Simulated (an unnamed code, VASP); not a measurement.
**One calculation of C, two programs**

```
C
1.0
     1.21228    0.69991    8.14221
    -1.21228    0.69991    8.14221
     0.00000   -1.39982    8.14221
C
4
Direct
  0.91283 0.91283 0.91283
  0.24615 0.24615 0.24615
  0.75385 0.75385 0.75385
  0.08717 0.08717 0.08717
```

Alike in both runs: task single point; functional r2SCAN; k mesh 11 × 11 × 11; occupations fermi-dirac, width 0.1 eV; no spin polarisation.

```csv
,VASP,unnamed code
version,VASP 6.6.1,unnamed code
potentials or method,"VASP PAW PBE potentials, release 64 (C), cutoff 520 eV","plane waves, PAW"
valence electrons in the cell,16,16
```

|  | VASP | unnamed code | unnamed code less VASP |
| --- | --- | --- | --- |
| pressure (GPa) | 10.0 | 9.4 | -0.59 |
| traceless stress, the component that is largest in VASP (GPa) | -10.72 | -10.03 | +0.689 |

VASP's potentials were made for PBE, not for r2SCAN. The unnamed code's warnings: structure snapped to symmetry.
